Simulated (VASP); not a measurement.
Set up this calculation in VASP 6.6.1, as the native input.

```yaml
Task: electric field gradients
Functional: PBE
Potentials_or_basis: VASP PAW PBE potentials, release 64 (Pd)
Cutoff: 520 eV
k_mesh: 19 × 19 × 19
Occupations: fermi-dirac, width 0.08 eV
Spin: no spin polarisation
Dipole_correction: no
Further_INCAR_settings: ALGO = Normal; EDIFF = 1e-08; NBANDS = 11
```

The structure of Pd lies in POSCAR:

```
Pd
1.0
    0.0000000000      1.9876082609      1.9430552011
    1.9876082609      0.0000000000      1.9430552011
    1.9876082609      1.9876082609      0.0000000000
Pd
1
Direct
    0.0000000000      0.0000000000      0.0000000000
```

This cell differs from its parent crystal: z stretched by -1.5 % at fixed volume.

These files were run (other wordings do the same):

INCAR

```
SYSTEM = Pd
PREC = Accurate
ENCUT = 520
EDIFF = 1E-8
ISMEAR = -1
SIGMA = 0.08
LREAL = .FALSE.
LASPH = .TRUE.
NELM = 80
ALGO = Normal
ISIF = 2
LWAVE = .FALSE.
LCHARG = .FALSE.
GGA = PE
LEFG = .TRUE.
NBANDS = 11
```

KPOINTS

```
regular mesh
0
G
  19 19 19
  0 0 0
```

Potentials or basis: VASP PAW PBE potentials, release 64 (Pd).

Run with:

```console
$ cat potpaw_PBE.64/Pd/POTCAR > POTCAR
$ mpirun -np 1 vasp_std > vasp.out
```

It gave:

```json
{"Pressure": "-0.3 GPa", "Band gap on the k mesh": "zero (bands 5 and 6 overlap by 1.50 eV)", "Largest electric field gradient by atom": "Pd +3.4 V/Å²"}
```

Caveat: without QUAD_EFG the Cq values of the log hold for a quadrupole moment of 1 mb, not for the nuclei.

Run time: 48 s on 1 thread of Intel(R) Xeon(R) Platinum 8375C CPU @ 2.90GHz (Ice Lake), with other jobs on the host, peak memory 0.22 GiB.
